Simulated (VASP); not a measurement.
# Zn18HS17 (a cell with a defect) in VASP: electric field gradients with r2SCAN

Aim: the electric field gradients of Zn18HS17 (a cell with a defect) with r2SCAN.

All numbers are computed with VASP 6.6.1; they aren't measurements. Logs are shortened: lines on timing, memory, paths and dates and some standing lists are left out, and cuts for length are marked.

## (1) The cell of the first run

The cell holds a defect, 36 atoms: a = 6.603 Å, b = 6.603 Å, c = 18.690 Å, α = 90.00°, β = 90.00°, γ = 120.00°.

## (2) Electric field gradients, r2SCAN

Contents of POSCAR:

```
Zn18HS17
1.0
    5.7180000000      3.3012888392      0.0000000000
   -5.7180000000      3.3012888392      0.0000000000
    0.0000000000      0.0000000000     18.6899900000
Zn S H
18 17 1
Direct
   -0.0039224637     -0.0039224637     -0.0032258328
    0.3333333333      0.6705891303     -0.0032258328
    0.6705891303      0.3333333333     -0.0032258328
   -0.0006273247     -0.0006273247      0.5015664144
    0.3333333333      0.6672939913      0.5015664144
    0.6672939913      0.3333333333      0.5015664144
    0.3333333333      0.3333333333      0.1381054421
    0.6666666667      0.0000000000      0.1682407676
    0.0000000000      0.6666666667      0.1682407676
    0.3333333333      1.0007968034      0.6668966545
    0.6658698633      0.6658698633      0.6668966545
    0.0007968034      0.3333333333      0.6668966545
    0.3333333333      1.0159683018      0.3359402289
    0.6506983649      0.6506983649      0.3359402289
    0.0159683018      0.3333333333      0.3359402289
    0.3333333333      0.3333333333      0.8326385142
    0.6666666667      0.0000000000      0.8310365495
    0.0000000000      0.6666666667      0.8310365495
   -0.0061218600     -0.0061218600      0.1252788675
    0.3333333333      0.6727885267      0.1252788675
    0.6727885267      0.3333333333      0.1252788675
   -0.0009523610     -0.0009523610      0.6251086792
    0.3333333333      0.6676190277      0.6251086792
    0.6676190277      0.3333333333      0.6251086792
    0.6666666667      0.0000000000      0.2928122501
    0.0000000000      0.6666666667      0.2928122501
    0.3333333333      1.0009752433      0.7916254416
    0.6656914234      0.6656914234      0.7916254416
    0.0009752433      0.3333333333      0.7916254416
    0.3333333333      1.0026706752      0.4581546352
    0.6639959915      0.6639959915      0.4581546352
    0.0026706752      0.3333333333      0.4581546352
    0.3333333333      0.3333333333      0.9597924484
    0.6666666667      0.0000000000      0.9571259260
    0.0000000000      0.6666666667      0.9571259260
    0.3333333333      0.3333333333      0.3169973433
```

Contents of INCAR.step1:

```
SYSTEM = Zn18HS17
ALGO     = Normal         ! electronic algorithm
EDIFF    = 1E-4           ! SCF threshold, eV
ENCUT    = 520            ! plane-wave cutoff, eV
GGA      = PE             ! functional
ISMEAR   = -1             ! smearing method
KPAR     = 2            
LASPH    = .TRUE.         ! aspherical terms in the spheres
LCHARG   = .FALSE.        ! write CHGCAR
LREAL    = Auto         
LWAVE    = .TRUE.         ! write WAVECAR
NBANDS   = 184            ! bands
NCORE    = 2            
NELECT   = 318.0        
NELM     = 80             ! most SCF steps
PREC     = Accurate       ! precision mode
SIGMA    = 0.01           ! smearing width, eV
```

Contents of INCAR.step2:

```
SYSTEM = Zn18HS17
ALGO     = Normal         ! electronic algorithm
EDIFF    = 1E-8           ! SCF threshold, eV
ENCUT    = 520            ! plane-wave cutoff, eV
ISIF     = 2              ! what is computed and relaxed
ISMEAR   = -1             ! smearing method
ISTART   = 1            
KPAR     = 2            
LASPH    = .TRUE.         ! aspherical terms in the spheres
LCHARG   = .FALSE.        ! write CHGCAR
LEFG     = .TRUE.       
LMIXTAU  = .TRUE.       
LREAL    = Auto         
LWAVE    = .FALSE.        ! write WAVECAR
METAGGA  = R2SCAN         ! meta-GGA
NBANDS   = 184            ! bands
NCORE    = 2            
NELECT   = 318.0        
NELM     = 80             ! most SCF steps
PREC     = Accurate       ! precision mode
SIGMA    = 0.01           ! smearing width, eV
```

Contents of KPOINTS:

```
k-points
0
G
  3 3 1
  0 0 0
```

Potentials or basis: VASP PAW PBE potentials, release 64 (Zn, S, H).

Launch:

```console
$ cat potpaw_PBE.64/Zn/POTCAR potpaw_PBE.64/S/POTCAR potpaw_PBE.64/H/POTCAR > POTCAR
$ cp INCAR.step1 INCAR
$ mpirun -np 4 vasp_std > vasp.out
$ cp INCAR.step2 INCAR
$ mpirun -np 4 vasp_std > vasp.out
```

OUTCAR:

```text
SYSTEM = Zn18HS17
   EDIFF = 1E-8
   ENCUT = 520
   ISIF = 2
   ISMEAR = -1
   ISTART = 1
   LASPH = .TRUE.
   LREAL = Auto
   METAGGA = R2SCAN
   NELECT = 318.0
   NELM = 80
   PREC = Accurate

 ion  position               nearest neighbor table
   1  0.996  0.996  0.997-  34 2.31  35 2.31  33 2.33  19 2.40
   2  0.333  0.671  0.997-  35 2.31  34 2.31  33 2.33  20 2.40
   3  0.671  0.333  0.997-  34 2.31  35 2.31  33 2.33  21 2.40
   4  0.999  0.999  0.502-  22 2.31  30 2.34  32 2.34  31 2.36
   5  0.333  0.667  0.502-  23 2.31  32 2.34  31 2.34  30 2.36
   6  0.667  0.333  0.502-  24 2.31  30 2.34  31 2.34  32 2.36
   7  0.333  0.333  0.138-  19 2.25  20 2.25  21 2.25
   8  0.667  0.000  0.168-  21 2.32  19 2.32  20 2.32  25 2.33
   9  0.000  0.667  0.168-  20 2.32  19 2.32  21 2.32  26 2.33
  10  0.333  0.001  0.667-  27 2.33  23 2.33  22 2.34  24 2.34
  11  0.666  0.666  0.667-  28 2.33  22 2.33  24 2.34  23 2.34
  12  0.001  0.333  0.667-  29 2.33  24 2.33  22 2.34  23 2.34
  13  0.333  0.016  0.336-  30 2.29  26 2.40  25 2.40
  14  0.651  0.651  0.336-  31 2.29  26 2.40  25 2.40
  15  0.016  0.333  0.336-  32 2.29  25 2.40  26 2.40
  16  0.333  0.333  0.833-  27 2.32  29 2.32  28 2.32  33 2.38
  17  0.667  0.000  0.831-  29 2.32  28 2.32  27 2.32  34 2.36
  18  0.000  0.667  0.831-  27 2.32  28 2.32  29 2.32  35 2.36
  19  0.994  0.994  0.125-   7 2.25   8 2.32   9 2.32   1 2.40
  20  0.333  0.673  0.125-   7 2.25   9 2.32   8 2.32   2 2.40
  21  0.673  0.333  0.125-   7 2.25   8 2.32   9 2.32   3 2.40
[... 12 lines left out ...]
  34  0.667  0.000  0.957-   1 2.31   3 2.31   2 2.31  17 2.36
  35  0.000  0.667  0.957-   1 2.31   2 2.31   3 2.31  18 2.36
  36  0.333  0.333  0.317-

  LATTYP: Found a hexagonal cell.
 ALAT       =     6.6025776784
 C/A-ratio  =     2.8307111117

  Lattice vectors:

 A1 = (   5.7180000000,   3.3012888392,   0.0000000000)
 A2 = (  -5.7180000000,   3.3012888392,   0.0000000000)
 A3 = (   0.0000000000,   0.0000000000,  18.6899900000)

Analysis of symmetry for initial positions (statically):
=====================================================================
 Subroutine PRICEL returns:
 Original cell was already a primitive cell.

 Routine SETGRP: Setting up the symmetry group for a
 hexagonal supercell.

 Subroutine GETGRP returns: Found  6 space group operations
 (whereof  2 operations were pure point group operations)
 out of a pool of 24 trial point group operations.

The static configuration has the point symmetry C_1h.
 The point group associated with its full space group is C_3v.

Analysis of symmetry for dynamics (positions and initial velocities):
=====================================================================
 Subroutine PRICEL returns:
 Original cell was already a primitive cell.

 Routine SETGRP: Setting up the symmetry group for a
 hexagonal supercell.

 Subroutine GETGRP returns: Found  6 space group operations
 (whereof  2 operations were pure point group operations)
 out of a pool of 24 trial point group operations.

The dynamic configuration has the point symmetry C_1h.
 The point group associated with its full space group is C_3v.

 Subroutine INISYM returns: Found  6 space group operations
 (whereof  2 operations are pure point group operations),
 and found     1 'primitive' translations

----------------------------------------------------------------------------------------

                                     Primitive cell

  volume of cell :     705.6133

  direct lattice vectors                    reciprocal lattice vectors
     5.718000000  3.301288839  0.000000000     0.087443162  0.151455999  0.000000000
    -5.718000000  3.301288839  0.000000000    -0.087443162  0.151455999  0.000000000
     0.000000000  0.000000000 18.689990000     0.000000000  0.000000000  0.053504577

  length of vectors
[... 141 lines left out ...]
   EMIN   =  10.00;   EMAX   =-10.00  energy-range for DOS
   EFERMI =   0.00;   METHOD = LEGACY
   ISMEAR =    -1;   SIGMA  =   0.01  broadening in eV -4-tet -1-fermi 0-gaus
   EFERMI_NEDOS =   21; number of points for ismear=-14 and -15
   IALGO  =     38    algorithm
   IMIX   =      4    mixing-type and parameters
     AMIX     =   0.40;   BMIX     =  1.00
     AMIX_MAG =   1.60;   BMIX_MAG =  1.00
  volume/ion in A,a.u.               =      19.60       132.27
  Fermi-wavevector in a.u.,A,eV,Ry     =   1.255148  2.371886 21.434573  1.575397
  Thomas-Fermi vector in A             =   2.388919
   LORBIT       =      0    0 simple, 1 ext, 2 COOP (PROOUT), +10 PAW based schemes
   METAGGA = R2SCAN    functional components
   LHFCALC =     F    Hartree Fock is set to
   AEXX    =    0.0000 exact exchange contribution
   IVDW    =     0    specifies the selected vdW correction
   LEPSILON=     F    determine dielectric tensor
   LRPA    =     F    only Hartree local field effects (RPA)
 non-spin polarized calculation
  energy-cutoff  :      520.00
  volume of cell :      705.61
 maximum number of plane-waves:     19101
 NGX is ok and might be reduce to    50

 number of electron     318.0000040 magnetization

 Free energy of the ion-electron system (eV)
  ---------------------------------------------------
  ext. energy  EPLUGINS =         0.00000000
  ---------------------------------------------------
  free energy    TOTEN  =      -334.31839448 eV

  energy without entropy =     -334.31839448  energy(sigma->0) =     -334.31839448

 E-fermi :   2.1414     XC(G=0): -10.1624

 val. band max:        1.8650839697   @ k =   0.0000   0.0000   0.0000
 cond. band min:       4.0099047471   @ k =   0.3333   0.0000   0.0000
 fundamental gap:      2.1448207774
 Fermi energy:         2.1413819867

 k-point     1 :       0.0000    0.0000    0.0000
  band No.  band energies     occupation
      1     -12.1582      2.00000
      2     -11.8661      2.00000
      3     -11.6829      2.00000
      4     -11.4238      2.00000
      5     -11.2830      2.00000
      6     -11.1945      2.00000
[... 511 lines left out ...]
    170       6.2980      0.00000
    171       6.2981      0.00000
 [bands above 171 left out]

------------------------ aborting loop because EDIFF is reached ----------------------------------------

  FORCE on cell =-STRESS in cart. coord.  units (eV):
  Direction    XX          YY          ZZ          XY          YZ          ZX
  --------------------------------------------------------------------------------------
  -------------------------------------------------------------------------------------
  Total      -12.0708536    -12.0708536     -7.6310309      0.0000000      0.0000000      0.0000000
  in kB      -27.4082827    -27.4082827    -17.3271469      0.0000000      0.0000000      0.0000000
  external PRESSURE =     -24.0479041 kB  Pullay stress =       0.0000000 kB

 VOLUME and BASIS-vectors are now :
 -----------------------------------------------------------------------------
  energy-cutoff  :      520.00
  volume of cell :      705.61
      direct lattice vectors                 reciprocal lattice vectors
     5.718000000  3.301288839  0.000000000     0.087443162  0.151455999  0.000000000
    -5.718000000  3.301288839  0.000000000    -0.087443162  0.151455999  0.000000000
     0.000000000  0.000000000 18.689990000     0.000000000  0.000000000  0.053504577

 POSITION                                       TOTAL-FORCE (eV/Angst)
 -----------------------------------------------------------------------------------
      0.00000      6.57668     18.62970         0.000000     -0.002899     -0.027226
     -1.92843      3.31424     18.62970        -0.002511      0.001450     -0.027226
      1.92843      3.31424     18.62970         0.002511      0.001450     -0.027226
      0.00000      6.59844      9.37427         0.000000     -0.003477      0.024418
     -1.90959      3.30336      9.37427        -0.003011      0.001739      0.024418
      1.90959      3.30336      9.37427         0.003011      0.001739      0.024418
[... 28 lines left out ...]
     -3.81200      2.20086     17.88867         0.000000      0.000000      0.026341
      0.00000      2.20086      5.92468         0.000000      0.000000     -0.011299
 -----------------------------------------------------------------------------------
    total drift:                               -0.000000     -0.003267     -0.074171

  FREE ENERGIE OF THE ION-ELECTRON SYSTEM (eV)
  ---------------------------------------------------
  free  energy   TOTEN  =      -334.3183944812 eV

  energy  without entropy=     -334.3183944812  energy(sigma->0) =     -334.31839448

 Electric field gradients (V/A^2)
---------------------------------------------------------------------
 ion       V_xx      V_yy      V_zz      V_xy      V_xz      V_yz
---------------------------------------------------------------------
   1     -17.611    -8.846    26.457     0.000    -0.000    -2.834
   2     -11.038   -15.424    26.462    -3.790    -2.455     1.417
   3     -11.038   -15.424    26.462     3.790     2.455     1.417
   4       4.945    10.572   -15.517     0.000    -0.000     3.051
   5       9.172     6.351   -15.523    -2.443     2.642    -1.526
   6       9.172     6.351   -15.523     2.443    -2.642    -1.526
[... 28 lines left out ...]
  35       3.404     3.406    -6.810    -0.000     0.000    -0.001
  36       0.948     0.947    -1.894     0.000     0.000     0.001
---------------------------------------------------------------------

 Electric field gradients after diagonalization (V/A^2)
 (convention: |V_zz| > |V_xx| > |V_yy|)
----------------------------------------------------------------------
 ion       V_xx      V_yy      V_zz     asymmetry (V_yy - V_xx)/ V_zz
----------------------------------------------------------------------
   1     -17.611    -9.072    26.683       0.320
   2     -17.610    -9.078    26.688       0.320
   3     -17.610    -9.078    26.688       0.320
   4      10.924     4.945   -15.869       0.377
   5      10.934     4.941   -15.875       0.378
   6      10.934     4.941   -15.875       0.378
[... 28 lines left out ...]
  35       3.406     3.404    -6.810       0.000
  36       0.948     0.947    -1.894       0.000
----------------------------------------------------------------------

           NMR quadrupolar parameters

 Cq : quadrupolar parameter    Cq=e*Q*V_zz/h
 eta: asymmetry parameters     (V_yy - V_xx)/ V_zz
 Q  : nuclear electric quadrupole moment in mb (millibarn)
----------------------------------------------------------------------
 ion       Cq(MHz)       eta       Q (mb)
----------------------------------------------------------------------
   1       0.065       0.320       1.000
   2       0.065       0.320       1.000
   3       0.065       0.320       1.000
   4      -0.038       0.377       1.000
   5      -0.038       0.378       1.000
   6      -0.038       0.378       1.000
[... 28 lines left out ...]
  35      -0.016       0.000       1.000
  36      -0.005       0.000       1.000
----------------------------------------------------------------------
```

Wall time 19 min (4 MPI ranks of Oxide Virtual Turin-like, shared host); peak memory 0.58 GiB.

Results:

- Free energy: -334.3184 eV
- Largest force: 0.084 eV/Å
- Largest electric field gradient by atom: Zn +26.7, -15.9, +151.2, -3.9, +1.0, +58.2, +16.9, +13.7 (each value once); S +21.4, +10.9, -30.1, +1.7, +23.5, -2.7, -6.8 (each value once); H -1.9 V/Å²

Forces in eV/Å, atoms in the order of the input:
```
Zn   0.000 -0.003 -0.027
Zn  -0.003  0.001 -0.027
Zn   0.003  0.001 -0.027
Zn   0.000 -0.003  0.024
Zn  -0.003  0.002  0.024
Zn   0.003  0.002  0.024
Zn   0.000  0.000 -0.077
Zn   0.000  0.000 -0.027
Zn   0.000  0.000 -0.027
Zn  -0.006  0.003  0.012
Zn   0.000 -0.007  0.012
Zn   0.006  0.003  0.012
Zn   0.057 -0.033  0.052
Zn   0.000  0.066  0.052
Zn  -0.057 -0.033  0.052
Zn   0.000  0.000 -0.023
Zn   0.000  0.000 -0.002
Zn   0.000  0.000 -0.002
S    0.000  0.032  0.007
S    0.028 -0.016  0.007
S   -0.028 -0.016  0.007
S    0.000  0.002 -0.005
S    0.002 -0.001 -0.005
S   -0.002 -0.001 -0.005
S    0.000  0.000 -0.001
S    0.000  0.000 -0.001
S    0.008 -0.004  0.012
S    0.000  0.009  0.012
S   -0.008 -0.004  0.012
S   -0.028  0.016 -0.035
S    0.000 -0.032 -0.035
S    0.028  0.016 -0.035
S    0.000  0.000  0.002
S    0.000  0.000  0.026
S    0.000  0.000  0.026
H    0.000  0.000 -0.011
```

Levels at points of the mesh, in eV from the Fermi level:
```tsv
k point	band 155	band 156	band 157	band 158	band 159	band 160	band 161	band 162	band 163	band 164
(0.00, 0.00, 0.00)	-0.61	-0.61	-0.60	-0.28	-0.28	2.35	2.80	2.80	2.97	3.09
```

Electric field gradients, principal values (V/Å²):
| atom | least | middle | greatest (by size) |
| --- | --- | --- | --- |
| 1 Zn | -9.072 | -17.611 | 26.683 |
| 2 Zn | -9.078 | -17.610 | 26.688 |
| 3 Zn | -9.078 | -17.610 | 26.688 |
| 4 Zn | 4.945 | 10.924 | -15.869 |
| 5 Zn | 4.941 | 10.934 | -15.875 |
| 6 Zn | 4.941 | 10.934 | -15.875 |
| 7 Zn | -75.588 | -75.591 | 151.179 |
| 8 Zn | 1.927 | 1.935 | -3.862 |
| 9 Zn | 1.927 | 1.935 | -3.862 |
| 10 Zn | -0.047 | -0.959 | 1.006 |
| 11 Zn | -0.048 | -0.964 | 1.012 |
| 12 Zn | -0.047 | -0.959 | 1.006 |
| 13 Zn | -8.709 | -49.462 | 58.171 |
| 14 Zn | -8.705 | -49.456 | 58.161 |
| 15 Zn | -8.709 | -49.462 | 58.171 |
| 16 Zn | -8.450 | -8.453 | 16.902 |
| 17 Zn | -6.843 | -6.852 | 13.695 |
| 18 Zn | -6.843 | -6.852 | 13.695 |
| 19 S | -9.609 | -11.749 | 21.359 |
| 20 S | -9.607 | -11.750 | 21.357 |
| 21 S | -9.607 | -11.750 | 21.357 |
| 22 S | -4.847 | -6.012 | 10.860 |
| 23 S | -4.849 | -6.012 | 10.860 |
| 24 S | -4.849 | -6.012 | 10.860 |
| 25 S | 15.055 | 15.056 | -30.112 |
| 26 S | 15.055 | 15.056 | -30.112 |
| 27 S | -0.179 | -1.505 | 1.684 |
| 28 S | -0.179 | -1.505 | 1.684 |
| 29 S | -0.179 | -1.505 | 1.684 |
| 30 S | -9.257 | -14.204 | 23.461 |
| 31 S | -9.257 | -14.203 | 23.461 |
| 32 S | -9.257 | -14.204 | 23.461 |
| 33 S | 1.338 | 1.338 | -2.677 |
| 34 S | 3.404 | 3.406 | -6.810 |
| 35 S | 3.404 | 3.406 | -6.810 |
| 36 H | 0.947 | 0.948 | -1.894 |

Caveat: the cell carries a net charge on a neutralising background, which shifts energy and pressure; the cell is charged against a uniform background, so pressure and absolute levels hang on convention; without QUAD_EFG the Cq values of the log hold for a quadrupole moment of 1 mb, not for the nuclei; the PAW data sets were made with another functional, which shifts forces and pressure a little.
